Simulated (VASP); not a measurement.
Runs of VASP 6.6.1 on Si. The structure is that of space group Fd-3m (No. 227), or close to it. The cells are those of the table. 

| cell | k mesh | smearing | gap on the mesh (eV) | pressure (GPa) |
| --- | --- | --- | --- | --- |
| a = 3.906 Å, angles 60.0°, 2 atoms | 10 × 10 × 10 | gaussian 0.02 eV | (d) | (a) |
| a = 3.842 Å, angles 60.0°, 2 atoms | 10 × 10 × 10 | gaussian 0.01 eV | 0.58 | 1.8 |
| a = 3.868 Å, angles 60.0°, 2 atoms | 12 × 12 × 12 | gaussian 0.01 eV | 0.61 | -0.1 |
| a = 3.829 Å, angles 60.0°, 2 atoms | 10 × 10 × 10 | gaussian 0.02 eV | 0.57 | 2.8 |
| a = 3.894 Å, angles 60.0°, 2 atoms | 10 × 10 × 10 | gaussian 0.01 eV | (c) | -1.8 |
| a = 3.789 Å, angles 60.0°, 2 atoms | 10 × 10 × 10 | gaussian 0.02 eV | 0.51 | 6.2 |
| a = 3.944 Å, angles 60.0°, 2 atoms | 10 × 10 × 10 | gaussian 0.02 eV | 0.71 | (b) |

Alike in all rows: level PBE; potentials or basis VASP PAW PBE potentials, release 64 (Si); no spin polarisation; cutoff (eV) 500.

Q: Estimate the missing entries.

A: (a) -2.5; (b) -4.6; (c) 0.65; (d) 0.67.

Caveats: the cell stands under pressure (at least some runs); the cell stands under tension (at least some runs).

A k mesh can miss the band edges.

Timing: 7 timed runs behind this (PBE single point; inputs of 2 atoms) took 7.2 to 47 s of wall time each (median 15 s), on one MPI rank of Intel Xeon (Emerald Rapids) or Intel Xeon 8481C. Launch command: `mpirun -np 1 vasp_std > vasp.out`. The hosts were shared, so the times are rough.
